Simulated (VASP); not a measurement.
Write the native input for VASP 6.6.1 that does the following.

| Property | Result |
| --- | --- |
| Task | single point |
| Functional | LDA |
| Potentials or basis | VASP PAW LDA potentials, release 64 (Al, N) |
| Cutoff | 520 eV |
| k mesh | 9 × 9 × 1 |
| Occupations | gaussian, width 0.02 eV |
| Spin | no spin polarisation |
| Dipole correction | yes |
| Further INCAR settings | ALGO = Normal; EDIFF = 1e-06; NBANDS = 11; NELMDL = -8 |

The structure of AlN lies in POSCAR:

```
AlN
1.0
    3.0960000000      0.0000000000      0.0000000000
   -1.5480000000      2.6812146501      0.0000000000
    0.0000000000      0.0000000000     28.0000000000
Al N
1 1
Direct
    0.3333333333      0.6666666667      0.5101964286
    0.6666666667      0.3333333333      0.4898035714
```

These files were run (other wordings do the same):

INCAR

```
SYSTEM = AlN
PREC = Accurate
ENCUT = 520
EDIFF = 1E-6
ISMEAR = 0
SIGMA = 0.02
LREAL = .False.
LASPH = .True.
NELM = 120
ALGO = Normal
ISIF = 2
LWAVE = .False.
LCHARG = .False.
LDIPOL = .True.
IDIPOL = 3
DIPOL = 0.5 0.5 0.500
NBANDS = 11
GGA_COMPAT = .False.
NELMDL = -8
```

KPOINTS

```
regular mesh
0
Gamma
  9 9 1
  0 0 0
```

Potentials or basis: VASP PAW LDA potentials, release 64 (Al, N).

Launch:

```bash
$ cat potpaw_LDA.64/Al/POTCAR potpaw_LDA.64/N/POTCAR > POTCAR
$ mpirun -np 1 vasp_std > vasp.out
```

It gave:

```
Largest force          : 3.668 eV/Å
Band gap on the k mesh : 1.50 eV
```

Wall time 26 s on 1 thread of Intel Xeon 8481C, on a shared host, peak memory 0.26 GiB.
